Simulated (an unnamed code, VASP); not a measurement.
GaSb: VASP beside the unnamed code

Contents of INCAR:

```
PREC     = Accurate       # precision mode
ENCUT    = 520            # plane-wave cutoff, eV
EDIFF    = 1E-7           # SCF threshold, eV
ISMEAR   = 0              # smearing method
SIGMA    = 0.02           # smearing width, eV
LREAL    = False          # projectors in reciprocal space
LASPH    = True           # aspherical terms in the spheres
NELM     = 100            # most SCF steps
ALGO     = Normal         # electronic algorithm
ISIF     = 2              # what is computed and relaxed
LWAVE    = False          # write WAVECAR
LCHARG   = False          # write CHGCAR
GGA      = PS             # functional
NBANDS   = 16             # bands
```

The input KPOINTS:

```
regular mesh
0
Gamma
  3 3 3
```

File POSCAR:

```
GaSb
1.0
   -0.0043400000      3.0685300000      3.0725500000
    3.0814400000      0.0152100000      3.0530000000
    3.0687600000      3.0363000000      0.0278900000
Ga Sb
1 1
Direct
    0.9977181797      0.0012897596      0.9976320467
    0.2385500000      0.2593200000      0.2509600000
```

Input for the unnamed code:

```yaml
crystal:
  lattice:
    - [-0.00434, 3.06853, 3.07255]
    - [3.08144, 0.01521, 3.053]
    - [3.06876, 3.0363, 0.02789]
  atoms:
    - { symbol: Ga, position: [0.9977181797130813, 0.0012897595612228069, 0.9976320466890928] }
    - { symbol: Sb, position: [0.23855, 0.25932, 0.25096] }
basis:
  ecutwfc: 540.0
  xc_grid: 2
kpoints:
  mp_grid:
    grid: [3, 3, 3]
hamiltonian:
  xc: pbesol
scf:
  convergence:
    dr2_threshold: 1.0e-09
  occupations:
    method: gaussian
    width: 0.02
output:
  forces: true
  stress: true
```

Alike in both runs: task single point; functional PBEsol; k mesh 3 × 3 × 3; occupations gaussian, width 0.02 eV; no spin polarisation.

```csv
,VASP,unnamed code
version,VASP 6.6.1,unnamed code
potentials or method,"VASP PAW PBE potentials, release 64 (Ga_d, Sb), cutoff 520 eV","plane waves, PAW"
valence electrons in the cell,18,28
```

The unnamed code gave:

- pressure (GPa): 2.3
- traceless stress, the component that is largest in VASP (GPa): -1.59
- rms of the force components (eV/Å): 0.130

Task: Estimate VASP's values.

Result: Pressure (GPa): 2.4; traceless stress, the component that is largest in VASP (GPa): -1.59; rms of the force components (eV/Å): 0.133.

VASP's potentials were made for PBE, not for PBEsol. Atom by atom the forces differ by 0.003 eV/Å (rms over components). VASP's potentials hold 18 valence electrons a cell and the unnamed code's 28, so a difference there can come from the potentials and not from the codes. The unnamed code's warnings: stress scf threshold loose.

The k mesh is coarse, so the values compare programs but aren't converged. Spin-orbit coupling is off throughout.
